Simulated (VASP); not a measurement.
# GaP in VASP: notebook

Aim: see how the results for GaP move with the level of theory and the settings. Levels: r2SCAN, PBE. Tasks: single point.

All numbers are computed with VASP 6.6.1; they aren't measurements. Logs are shortened: lines on timing, memory, paths and dates and some standing lists are left out, and cuts for length are marked.

## Step 1: The cell of the first run

It takes space group Imm2 (No. 44, orthorhombic). Conventional cell: a = 3.810 Å, b = 3.898 Å, c = 5.451 Å, α = 90.00°, β = 90.00°, γ = 90.00°. Ga (site symmetry mm2) has 4 P at 2.35 to 2.37 Å within 3.1 Å. Within 3.1 Å of P (site symmetry mm2) lie 4 Ga at 2.35 to 2.37 Å.

## Step 2: Single point, r2SCAN (shear xy strain -2.3%)

The input, POSCAR:

```
GaP
1.0
   -0.0310695520      2.7253992957      2.7253992957
    2.7253992957     -0.0310695520      2.7253992957
    2.6943297437      2.6943297437      0.0000000000
Ga P
1 1
Direct
   -0.0015126131     -0.0015126131      0.0015126131
    0.2515126131      0.2515126131      0.2484873869
```

The input, INCAR.step1:

```
PREC = Accurate
ENCUT = 520
ISMEAR = 0
SIGMA = 0.01
LREAL = F
LASPH = T
NELM = 100
NBANDS = 16
GGA = PE
ALGO = Normal
EDIFF = 1E-4
LWAVE = T
LCHARG = F
```

The input, INCAR.step2:

```
PREC = Accurate
ENCUT = 520
EDIFF = 1E-7
ISMEAR = 0
SIGMA = 0.01
LREAL = F
LASPH = T
NELM = 100
ALGO = Normal
ISIF = 2
LWAVE = F
LCHARG = F
METAGGA = R2SCAN
LMIXTAU = T
NBANDS = 16
ISTART = 1
```

The input, KPOINTS:

```
Automatic mesh
0
Gamma
  8 8 8
```

Potentials or basis: VASP PAW PBE potentials, release 64 (Ga_d, P).

Launch:

```sh
cat potpaw_PBE.64/Ga_d/POTCAR potpaw_PBE.64/P/POTCAR > POTCAR
cp INCAR.step1 INCAR
mpirun -np 1 vasp_std > vasp.out
cp INCAR.step2 INCAR
mpirun -np 1 vasp_std > vasp.out
```

OUTCAR:

```text
PREC = Accurate
   ENCUT = 520
   EDIFF = 1E-7
   ISMEAR = 0
   LREAL = F
   LASPH = T
   NELM = 100
   ISIF = 2
   METAGGA = R2SCAN
   ISTART = 1

 ion  position               nearest neighbor table
   1  0.998  0.998  0.002-   2 2.35   2 2.35   2 2.37   2 2.37
   2  0.252  0.252  0.248-   1 2.35   1 2.35   1 2.37   1 2.37

  LATTYP: Found a body centered orthorhombic cell.
 ALAT       =     3.8103576650
 B/A-ratio  =     1.0230629173
 C/A-ratio  =     1.4305215076

  Lattice vectors:

 A1 = (   0.0310695520,  -2.7253992957,  -2.7253992957)
 A2 = (  -0.0310695520,   2.7253992957,  -2.7253992957)
 A3 = (   2.7253992957,  -0.0310695520,   2.7253992957)

Analysis of symmetry for initial positions (statically):
=====================================================================
 Subroutine PRICEL returns:
 Original cell was already a primitive cell.

 Routine SETGRP: Setting up the symmetry group for a
 body centered orthorhombic supercell.

 Subroutine GETGRP returns: Found  4 space group operations
 (whereof  4 operations were pure point group operations)
 out of a pool of  8 trial point group operations.

The static configuration has the point symmetry C_2v.

Analysis of symmetry for dynamics (positions and initial velocities):
=====================================================================
 Subroutine PRICEL returns:
 Original cell was already a primitive cell.

 Routine SETGRP: Setting up the symmetry group for a
 body centered orthorhombic supercell.

 Subroutine GETGRP returns: Found  4 space group operations
 (whereof  4 operations were pure point group operations)
 out of a pool of  8 trial point group operations.

The dynamic configuration has the point symmetry C_2v.

 Subroutine INISYM returns: Found  4 space group operations
 (whereof  4 operations are pure point group operations),
 and found     1 'primitive' translations

----------------------------------------------------------------------------------------

                                     Primitive cell

  volume of cell :      40.4822

  direct lattice vectors                    reciprocal lattice vectors
    -0.031069552  2.725399296  2.725399296    -0.181391493  0.181391493  0.183459356
     2.725399296 -0.031069552  2.725399296     0.181391493 -0.181391493  0.183459356
     2.694329744  2.694329744  0.000000000     0.185574910  0.185574910 -0.183459356

  length of vectors
     3.854421871  3.854421871  3.810357665     0.315377683  0.315377683  0.320208416

  position of ions in fractional coordinates (direct lattice)
     0.998487387  0.998487387  0.001512613
     0.251512613  0.251512613  0.248487387

  ion indices of the primitive-cell ions
   primitive index   ion index
                 1           1
                 2           2

----------------------------------------------------------------------------------------

 KPOINTS: Automatic mesh

Automatic generation of k-mesh.
 Grid dimensions read from file:
 generate k-points for:    8    8    8

 Generating k-lattice:

  Cartesian coordinates                     Fractional coordinates (reciprocal lattice)
    -0.022673937  0.022673937  0.022932420     0.125000000 -0.000000000  0.000000000
     0.022673937 -0.022673937  0.022932420    -0.000000000  0.125000000  0.000000000
     0.023196864  0.023196864 -0.022932420     0.000000000  0.000000000  0.125000000

  Length of vectors
     0.039422210  0.039422210  0.040026052

  Shift w.r.t. Gamma in fractional coordinates (k-lattice)
     0.000000000  0.000000000  0.000000000

 Subroutine IBZKPT returns following result:
 ===========================================

 Found     95 irreducible k-points:

 Following reciprocal coordinates:
            Coordinates               Weight
  0.000000  0.000000  0.000000      1.000000
  0.125000  0.000000  0.000000      4.000000
  0.250000  0.000000  0.000000      4.000000
  0.375000  0.000000  0.000000      4.000000
  0.500000  0.000000  0.000000      2.000000
  0.125000  0.125000  0.000000      2.000000
[... 16 lines left out ...]
  0.125000  0.000000  0.125000      4.000000
  0.250000  0.000000  0.125000      8.000000
 [... further k-points ...]
   k-points           NKPTS =     95   k-points in BZ     NKDIM =     95   number of bands    NBANDS=     16
   number of dos      NEDOS =    301   number of ions     NIONS =      2
   total plane-waves  NPLWV =  25200
   dimension x,y,z NGX =    30 NGY =   30 NGZ =   28
   dimension x,y,z NGXF=    60 NGYF=   60 NGZF=   56
   ions per type =               1   1
   NGX,Y,Z   is equivalent  to a cutoff of  12.94, 12.94, 12.22 a.u.
   NGXF,Y,Z  is equivalent  to a cutoff of  25.88, 25.88, 24.43 a.u.
 SYSTEM =  unknown system
   PREC   = accura    normal or accurate (medium, high low for compatibility)
   ISTART =      1    job   : 0-new  1-cont  2-samecut
   ICHARG =      0    charge: 1-file 2-atom 10-const
   ISPIN  =      1    spin polarized calculation?
   LNONCOLLINEAR =      F non collinear calculations
   LSORBIT =      F    spin-orbit coupling
   LASPH  =      T    aspherical Exc in radial PAW
   ENCUT  =  520.0 eV  38.22 Ry    6.18 a.u.   7.17  7.17  7.08*2*pi/ulx,y,z
   NELM   =    100;   NELMIN=  2; NELMDL=  0     # of ELM steps
   EDIFF  = 0.1E-06   stopping-criterion for ELM
   LREAL  =      F    real-space projection
   EDIFFG = 0.1E-05   stopping-criterion for IOM
   NSW    =      0    number of steps for IOM
   IBRION =     -1    ionic relax: 0-MD 1-quasi-New 2-CG
   NFREE  =      0    steps in history (QN), initial steepest desc. (CG)
   ISIF   =      2    stress and relaxation
   ISYM   =      2    0-nonsym 1-usesym 2-fastsym
   POTIM  = 0.5000    time-step for ionic-motion
   TEBEG  =    0.0;   TEEND  =   0.0 temperature during run
   PSTRESS=    0.0 pullay stress
   NELECT =      18.0000    total number of electrons
   NUPDOWN=      -1.0000    fix difference up-down
   EMIN   =  10.00;   EMAX   =-10.00  energy-range for DOS
   EFERMI =   0.00;   METHOD = LEGACY
   ISMEAR =     0;   SIGMA  =   0.01  broadening in eV -4-tet -1-fermi 0-gaus
   EFERMI_NEDOS =   21; number of points for ismear=-14 and -15
   IALGO  =     38    algorithm
   IMIX   =      4    mixing-type and parameters
     AMIX     =   0.40;   BMIX     =  1.00
     AMIX_MAG =   1.60;   BMIX_MAG =  1.00
  volume/ion in A,a.u.               =      20.24       136.59
  Fermi-wavevector in a.u.,A,eV,Ry     =   1.249523  2.361257 21.242890  1.561308
  Thomas-Fermi vector in A             =   2.383560
   LORBIT       =      0    0 simple, 1 ext, 2 COOP (PROOUT), +10 PAW based schemes
   METAGGA = R2SCAN    functional components
   LHFCALC =     F    Hartree Fock is set to
   AEXX    =    0.0000 exact exchange contribution
   IVDW    =     0    specifies the selected vdW correction
   LEPSILON=     F    determine dielectric tensor
   LRPA    =     F    only Hartree local field effects (RPA)
 non-spin polarized calculation
 Gauss-broadening in eV      SIGMA  =   0.01
  energy-cutoff  :      520.00
  volume of cell :       40.48
 maximum number of plane-waves:      1103
 NGX is ok and might be reduce to    30
   NGX = 15   NGY = 15   NGZ = 15

 number of electron      18.0000000 magnetization

 Free energy of the ion-electron system (eV)
  ---------------------------------------------------
  ext. energy  EPLUGINS =         0.00000000
  ---------------------------------------------------
  free energy    TOTEN  =       -21.45810935 eV

  energy without entropy =      -21.45810935  energy(sigma->0) =      -21.45810935

 E-fermi :   4.6593     XC(G=0): -10.5489

 val. band max:        4.5549315664   @ k =   0.0000   0.0000   0.0000
 cond. band min:       6.2531834001   @ k =   0.5000   0.5000   0.0000
 fundamental gap:      1.6982518337
 Fermi energy:         4.6593348959

 k-point     1 :       0.0000    0.0000    0.0000
  band No.  band energies     occupation
      1     -10.5284      2.00000
      2     -10.5275      2.00000
      3     -10.5263      2.00000
      4     -10.4140      2.00000
      5     -10.4140      2.00000
      6      -8.5591      2.00000
[... 8 lines left out ...]
     15      14.7343      0.00000
     16      14.7418      0.00000

 k-point     2 :       0.1250    0.0000    0.0000
  band No.  band energies     occupation
      1     -10.5424      2.00000
      2     -10.5235      2.00000
      3     -10.5221      2.00000
      4     -10.4142      2.00000
      5     -10.4138      2.00000
      6      -8.3497      2.00000
[... 8 lines left out ...]
     15      14.1713      0.00000
     16      14.8148      0.00000

 k-point     3 :       0.2500    0.0000    0.0000
  band No.  band energies     occupation
      1     -10.5758      2.00000
      2     -10.5130      2.00000
      3     -10.5116      2.00000
      4     -10.4133      2.00000
      5     -10.4121      2.00000
      6      -7.7595      2.00000
[... 8 lines left out ...]
     15      14.0563      0.00000
     16      15.0801      0.00000

 k-point     4 :       0.3750    0.0000    0.0000
  band No.  band energies     occupation
      1     -10.6050      2.00000
      2     -10.5045      2.00000
      3     -10.5032      2.00000
      4     -10.4103      2.00000
      5     -10.4082      2.00000
      6      -6.9438      2.00000
[... 8 lines left out ...]
     15      15.1623      0.00000
     16      15.3361      0.00000
[... 324 lines left out ...]
 k-point    22 :       0.0000    0.0000    0.1250
  band No.  band energies     occupation
      1     -10.5451      2.00000
      2     -10.5223      2.00000
      3     -10.5211      2.00000
      4     -10.4142      2.00000
      5     -10.4139      2.00000
      6      -8.3413      2.00000
[... 8 lines left out ...]
     15      14.1119      0.00000
     16      14.8757      0.00000

 k-point    23 :       0.1250    0.0000    0.1250
  band No.  band energies     occupation
      1     -10.5535      2.00000
      2     -10.5176      2.00000
      3     -10.5174      2.00000
      4     -10.4183      2.00000
      5     -10.4106      2.00000
      6      -8.2747      2.00000
[... 8 lines left out ...]
     15      14.9931      0.00000
     16      15.2193      0.00000

 k-point    24 :       0.2500    0.0000    0.1250
  band No.  band energies     occupation
      1     -10.5790      2.00000
      2     -10.5092      2.00000
      3     -10.5064      2.00000
      4     -10.4213      2.00000
      5     -10.4077      2.00000
      6      -7.8128      2.00000
[... 8 lines left out ...]
     15      15.0209      0.00000
     16      16.3338      0.00000

 [... further k-points ...]

------------------------ aborting loop because EDIFF is reached ----------------------------------------

  FORCE on cell =-STRESS in cart. coord.  units (eV):
  Direction    XX          YY          ZZ          XY          YZ          ZX
  --------------------------------------------------------------------------------------
  -------------------------------------------------------------------------------------
  Total       -0.0033878     -0.0033878     -0.0089622      0.4232431      0.0000000      0.0000000
  in kB       -0.1340799     -0.1340799     -0.3547012     16.7508349      0.0000000      0.0000000
  external PRESSURE =      -0.2076203 kB  Pullay stress =       0.0000000 kB

 VOLUME and BASIS-vectors are now :
 -----------------------------------------------------------------------------
  energy-cutoff  :      520.00
  volume of cell :       40.48
      direct lattice vectors                 reciprocal lattice vectors
    -0.031069552  2.725399296  2.725399296    -0.181391493  0.181391493  0.183459356
     2.725399296 -0.031069552  2.725399296     0.181391493 -0.181391493  0.183459356
     2.694329744  2.694329744  0.000000000     0.185574910  0.185574910 -0.183459356

 POSITION                                       TOTAL-FORCE (eV/Angst)
 -----------------------------------------------------------------------------------
      2.69433      2.69433      5.44255         0.000000      0.000000     -0.003032
      1.34716      1.34716      1.37094        -0.000000     -0.000000      0.003032
 -----------------------------------------------------------------------------------
    total drift:                               -0.000038     -0.000038     -0.008750

  FREE ENERGIE OF THE ION-ELECTRON SYSTEM (eV)
  ---------------------------------------------------
  free  energy   TOTEN  =       -21.4581093464 eV

  energy  without entropy=      -21.4581093464  energy(sigma->0) =      -21.45810935
```

Run time: 5.5 min. Hardware: 1 thread of Intel Xeon Platinum 8259CL at 2.50GHz (Skylake/Cascade Lake), shared host; peak memory 0.2 GiB.

What came out:

```
Free energy            : -21.4581 eV
Pressure               : 0.0 GPa
Largest force          : 0.003 eV/Å
Band gap on the k mesh : 1.70 eV, indirect (least direct gap 2.22 eV)
```

Forces in eV/Å, atoms in the order of the input:
```
Ga   0.000  0.000 -0.003
P    0.000  0.000  0.003
```

Levels at points of the mesh, in eV from the valence-band top:
```tsv
k point	band 6	band 7	band 8	band 9	band 10	band 11	band 12	band 13
(0.00, 0.00, 0.00)	-13.11	-0.18	-0.10	0.00	2.22	3.96	4.13	4.24
(0.50, 0.00, 0.00)	-11.01	-6.96	-1.24	-1.16	2.07	4.98	5.07	8.80
(0.50, 0.50, 0.00)	-10.02	-7.05	-3.03	-2.75	1.70	2.14	11.20	11.32
(0.00, 0.00, 0.50)	-10.90	-6.92	-1.35	-1.29	1.82	4.87	4.95	8.68
(0.50, 0.00, 0.50)	-10.02	-7.05	-2.89	-2.89	1.82	2.01	11.18	11.23
```

Caveat: the cell differs from its parent crystal (shear xy strain -2.3%); the PAW data sets were made with another functional, which shifts forces and pressure a little.

(Part 1 of 2 ends here.)
